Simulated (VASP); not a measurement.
# BAs in VASP: single point with PBEsol+D4

Aim: the single point of BAs with PBEsol+D4.

All numbers are computed with VASP 6.6.1; they aren't measurements. Logs are shortened: lines on timing, memory, paths and dates and some standing lists are left out, and cuts for length are marked.

### Step 1. The cell of the first run

The cell holds a slab with vacuum, 2 atoms: a = 3.357 Å, b = 3.357 Å, c = 21.680 Å, α = 90.00°, β = 90.00°, γ = 120.00°.

### Step 2. Single point, PBEsol+D4

Input file INCAR:

```
SYSTEM = BAs
ALGO     = Normal         ! electronic algorithm
DIPOL    = 0.5 0.5 0.658
EDIFF    = 1E-6           ! SCF threshold, eV
ENCUT    = 420            ! plane-wave cutoff, eV
GGA      = PS             ! functional
GGA_COMPAT= .False.      
IDIPOL   = 3            
ISIF     = 2              ! what is computed and relaxed
ISMEAR   = 0              ! smearing method
IVDW     = 13             ! dispersion correction
LASPH    = .True.         ! aspherical terms in the spheres
LCHARG   = .False.        ! write CHGCAR
LDIPOL   = .True.       
LREAL    = .False.        ! projectors in reciprocal space
LWAVE    = .False.        ! write WAVECAR
NBANDS   = 11             ! bands
NELM     = 120            ! most SCF steps
NELMDL   = -8           
PREC     = Accurate       ! precision mode
SIGMA    = 0.04           ! smearing width, eV
```

Input file KPOINTS:

```
k-points
0
Gamma
  12 12 1
  0 0 0
```

Input file POSCAR:

```
BAs
1.0
    3.3565409011      0.0000000000      0.0000000000
   -1.6782704506      2.9068496892      0.0000000000
    0.0000000000      0.0000000000     21.6800000000
B As
1 1
Direct
    0.0000000000      0.0000000000      0.6581116519
    0.3333333333      0.6666666667      0.6581676545
```

Potentials or basis: VASP PAW PBE potentials, release 64 (B, As).

Launch:

```console
cat potpaw_PBE.64/B/POTCAR potpaw_PBE.64/As/POTCAR > POTCAR
mpirun -np 1 vasp_std > vasp.out
```

OUTCAR:

```text
SYSTEM = BAs
   EDIFF = 1E-6
   ENCUT = 420
   GGA = PS
   ISIF = 2
   ISMEAR = 0
   IVDW = 13
   LASPH = .True.
   LREAL = .False.
   NELM = 120
   NELMDL = -8
   PREC = Accurate

 ion  position               nearest neighbor table
   1  0.000  0.000  0.658-   2 1.94   2 1.94   2 1.94
   2  0.333  0.667  0.658-   1 1.94   1 1.94   1 1.94

  LATTYP: Found a hexagonal cell.
 ALAT       =     3.3565409011
 C/A-ratio  =     6.4590304837

  Lattice vectors:

 A1 = (   3.3565409011,   0.0000000000,   0.0000000000)
 A2 = (  -1.6782704506,   2.9068496892,   0.0000000000)
 A3 = (   0.0000000000,   0.0000000000,  21.6800000000)

Analysis of symmetry for initial positions (statically):
=====================================================================
 Subroutine PRICEL returns:
 Original cell was already a primitive cell.

 Routine SETGRP: Setting up the symmetry group for a
 hexagonal supercell.

 Subroutine GETGRP returns: Found  6 space group operations
 (whereof  6 operations were pure point group operations)
 out of a pool of 24 trial point group operations.

The static configuration has the point symmetry C_3v.

Analysis of symmetry for dynamics (positions and initial velocities):
=====================================================================
 Subroutine PRICEL returns:
 Original cell was already a primitive cell.

 Routine SETGRP: Setting up the symmetry group for a
 hexagonal supercell.

 Subroutine GETGRP returns: Found  6 space group operations
 (whereof  6 operations were pure point group operations)
 out of a pool of 24 trial point group operations.

The dynamic configuration has the point symmetry C_3v.

 Subroutine INISYM returns: Found  6 space group operations
 (whereof  6 operations are pure point group operations),
 and found     1 'primitive' translations

----------------------------------------------------------------------------------------

                                     Primitive cell

  volume of cell :     211.5309

  direct lattice vectors                    reciprocal lattice vectors
     3.356540901  0.000000000  0.000000000     0.297925760  0.172007518  0.000000000
    -1.678270451  2.906849689  0.000000000     0.000000000  0.344015036  0.000000000
     0.000000000  0.000000000 21.680000000     0.000000000  0.000000000  0.046125461

  length of vectors
     3.356540901  3.356540901 21.680000000     0.344015036  0.344015036  0.046125461

  position of ions in fractional coordinates (direct lattice)
     0.000000000  0.000000000  0.658111652
     0.333333333  0.666666667  0.658167654

  ion indices of the primitive-cell ions
   primitive index   ion index
                 1           1
                 2           2

----------------------------------------------------------------------------------------

 KPOINTS: k-points

Automatic generation of k-mesh.
 Grid dimensions read from file:
 generate k-points for:   12   12    1

 Generating k-lattice:

  Cartesian coordinates                     Fractional coordinates (reciprocal lattice)
     0.024827147  0.014333960  0.000000000     0.083333333  0.000000000  0.000000000
     0.000000000  0.028667920  0.000000000     0.000000000  0.083333333  0.000000000
     0.000000000  0.000000000  0.046125461     0.000000000  0.000000000  1.000000000

  Length of vectors
     0.028667920  0.028667920  0.046125461

  Shift w.r.t. Gamma in fractional coordinates (k-lattice)
     0.000000000  0.000000000  0.000000000

 Subroutine IBZKPT returns following result:
 ===========================================

 Found     19 irreducible k-points:

 Following reciprocal coordinates:
            Coordinates               Weight
  0.000000  0.000000  0.000000      1.000000
  0.083333 -0.000000  0.000000      6.000000
  0.166667 -0.000000  0.000000      6.000000
  0.250000 -0.000000  0.000000      6.000000
  0.333333 -0.000000  0.000000      6.000000
  0.416667 -0.000000  0.000000      6.000000
[... 11 lines left out ...]
  0.333333  0.250000  0.000000     12.000000
  0.333333  0.333333  0.000000      2.000000
   k-points           NKPTS =     19   k-points in BZ     NKDIM =     19   number of bands    NBANDS=     11
   number of dos      NEDOS =    301   number of ions     NIONS =      2
   total plane-waves  NPLWV =  86400
   dimension x,y,z NGX =    24 NGY =   24 NGZ =  150
   dimension x,y,z NGXF=    48 NGYF=   48 NGZF=  300
   ions per type =               1   1
   NGX,Y,Z   is equivalent  to a cutoff of  11.89, 11.89, 11.50 a.u.
   NGXF,Y,Z  is equivalent  to a cutoff of  23.77, 23.77, 23.00 a.u.
 SYSTEM =  BAs
   PREC   = accura    normal or accurate (medium, high low for compatibility)
   ISTART =      0    job   : 0-new  1-cont  2-samecut
   ICHARG =      2    charge: 1-file 2-atom 10-const
   ISPIN  =      1    spin polarized calculation?
   LNONCOLLINEAR =      F non collinear calculations
   LSORBIT =      F    spin-orbit coupling
   LASPH  =      T    aspherical Exc in radial PAW
   ENCUT  =  420.0 eV  30.87 Ry    5.56 a.u.   5.61  5.61 36.23*2*pi/ulx,y,z
   NELM   =    120;   NELMIN=  2; NELMDL= -8     # of ELM steps
   EDIFF  = 0.1E-05   stopping-criterion for ELM
   LREAL  =      F    real-space projection
   EDIFFG = 0.1E-04   stopping-criterion for IOM
   NSW    =      0    number of steps for IOM
   IBRION =     -1    ionic relax: 0-MD 1-quasi-New 2-CG
   NFREE  =      0    steps in history (QN), initial steepest desc. (CG)
   ISIF   =      2    stress and relaxation
   ISYM   =      2    0-nonsym 1-usesym 2-fastsym
   POTIM  = 0.5000    time-step for ionic-motion
   TEBEG  =    0.0;   TEEND  =   0.0 temperature during run
   PSTRESS=    0.0 pullay stress
   NELECT =       8.0000    total number of electrons
   NUPDOWN=      -1.0000    fix difference up-down
   EMIN   =  10.00;   EMAX   =-10.00  energy-range for DOS
   EFERMI =   0.00;   METHOD = LEGACY
   ISMEAR =     0;   SIGMA  =   0.04  broadening in eV -4-tet -1-fermi 0-gaus
   EFERMI_NEDOS =   21; number of points for ismear=-14 and -15
   IALGO  =     38    algorithm
   IMIX   =      4    mixing-type and parameters
     AMIX     =   0.40;   BMIX     =  1.00
     AMIX_MAG =   1.60;   BMIX_MAG =  1.00
  volume/ion in A,a.u.               =     105.77       713.74
  Fermi-wavevector in a.u.,A,eV,Ry     =   0.549516  1.038434  4.108520  0.301968
  Thomas-Fermi vector in A             =   1.580680
   LORBIT       =      0    0 simple, 1 ext, 2 COOP (PROOUT), +10 PAW based schemes
   GGA     = PS    functional components
   LHFCALC =     F    Hartree Fock is set to
   AEXX    =    0.0000 exact exchange contribution
   IVDW    =    13    specifies the selected vdW correction
   LEPSILON=     F    determine dielectric tensor
   LRPA    =     F    only Hartree local field effects (RPA)
 non-spin polarized calculation
 Gauss-broadening in eV      SIGMA  =   0.04
  energy-cutoff  :      420.00
  volume of cell :      211.53
 maximum number of plane-waves:      4189
 NGX is ok and might be reduce to    24
   NGX = 11   NGY = 11   NGZ = 73

 dipolmoment           0.000000      0.000000      0.000072 electrons x Angstroem

 number of electron       7.9999999 magnetization

 dipolmoment           0.000000      0.000000     -0.000057 electrons x Angstroem

 Free energy of the ion-electron system (eV)
  ---------------------------------------------------
  ext. energy  EPLUGINS =         0.00000000
  ---------------------------------------------------
  free energy    TOTEN  =       -11.24785799 eV

  energy without entropy =      -11.24785799  energy(sigma->0) =      -11.24785799

 E-fermi :  -3.3486     XC(G=0):  -1.9975

 val. band max:       -3.5752096352   @ k =   0.3333   0.3333   0.0000
 cond. band min:      -2.8434109282   @ k =   0.3333   0.3333   0.0000
 fundamental gap:      0.7317987070
 Fermi energy:        -3.3486231697

 k-point     1 :       0.0000    0.0000    0.0000
  band No.  band energies     occupation
      1     -17.5241      2.00000
      2      -7.6187      2.00000
      3      -5.0649      2.00000
      4      -5.0649      2.00000
      5       0.1255      0.00000
      6       0.5360      0.00000
      7       1.1785      0.00000
      8       1.2972      0.00000
      9       1.2972      0.00000
     10       1.4727      0.00000
     11       2.2839      0.00000

 k-point     2 :       0.0833   -0.0000    0.0000
  band No.  band energies     occupation
      1     -17.4258      2.00000
      2      -7.5074      2.00000
      3      -5.6999      2.00000
      4      -5.2836      2.00000
      5       0.2444      0.00000
      6       0.5824      0.00000
      7       1.2979      0.00000
      8       1.5849      0.00000
      9       1.6676      0.00000
     10       1.7300      0.00000
     11       2.4005      0.00000

 k-point     3 :       0.1667   -0.0000    0.0000
  band No.  band energies     occupation
      1     -17.1345      2.00000
      2      -7.1763      2.00000
      3      -7.0929      2.00000
      4      -5.7884      2.00000
      5       0.1877      0.00000
      6       0.6201      0.00000
      7       1.6461      0.00000
      8       1.9627      0.00000
      9       2.5552      0.00000
     10       2.8574      0.00000
     11       2.8713      0.00000
[... 197 lines left out ...]
 k-point    18 :       0.3333    0.2500    0.0000
  band No.  band energies     occupation
      1     -14.7317      2.00000
      2     -11.4448      2.00000
      3      -9.3118      2.00000
      4      -4.0870      2.00000
      5      -2.3578      0.00000
      6       2.4932      0.00000
      7       3.0640      0.00000
      8       4.2639      0.00000
      9       5.0937      0.00000
     10       5.8344      0.00000
     11       6.0294      0.00000

 k-point    19 :       0.3333    0.3333    0.0000
  band No.  band energies     occupation
      1     -14.5439      2.00000
      2     -11.4908      2.00000
      3      -9.7044      2.00000
      4      -3.5752      2.00000
      5      -2.8434      0.00000
      6       2.7550      0.00000
      7       3.1846      0.00000
      8       4.9139      0.00000
      9       5.7100      0.00000
     10       6.1216      0.00000
     11       6.5744      0.00000

------------------------ aborting loop because EDIFF is reached ----------------------------------------

 vacuum level on the upper side and lower side of the slab       (xc-potential included)        -0.008        -0.007

  DFT-D4 for vdW energy calculation

  Edisp (eV):   -0.14964

  FORCE on cell =-STRESS in cart. coord.  units (eV):
  Direction    XX          YY          ZZ          XY          YZ          ZX
  --------------------------------------------------------------------------------------
  -------------------------------------------------------------------------------------
  Total       0.25976     0.25976    -0.00702    -0.00000     0.00000     0.00000
  in kB       1.96750     1.96750    -0.05316    -0.00000     0.00000     0.00000
  external pressure =        1.29 kB  Pullay stress =        0.00 kB

 VOLUME and BASIS-vectors are now :
 -----------------------------------------------------------------------------
  energy-cutoff  :      420.00
  volume of cell :      211.53
      direct lattice vectors                 reciprocal lattice vectors
     3.356540901  0.000000000  0.000000000     0.297925760  0.172007518  0.000000000
    -1.678270451  2.906849689  0.000000000     0.000000000  0.344015036  0.000000000
     0.000000000  0.000000000 21.680000000     0.000000000  0.000000000  0.046125461

 POSITION                                       TOTAL-FORCE (eV/Angst)
 -----------------------------------------------------------------------------------
      0.00000      0.00000     14.26786        -0.000000      0.000000      0.001590
     -0.00000      1.93790     14.26907         0.000000     -0.000000     -0.001590
 -----------------------------------------------------------------------------------
    total drift:                                0.000000     -0.000000     -0.000076

  FREE ENERGIE OF THE ION-ELECTRON SYSTEM (eV)
  ---------------------------------------------------
  free  energy   TOTEN  =       -11.3974979443 eV

  energy  without entropy=      -11.3974979443  energy(sigma->0) =      -11.39749794

 vacuum level on the upper side and lower side of the slab         1.358         1.361
```

It took 67 s on 1 thread of Intel Xeon 8481C, shared host; peak memory 0.28 GiB.

Results:

```
Free energy                : -11.3975 eV
Band gap on the k mesh     : 0.73 eV
Dispersion energy per atom : -0.075 eV
```

Caveat: semilocal functionals underestimate gaps, and a narrow one can read as zero; the PAW data sets were made with another functional, which shifts forces and pressure a little.
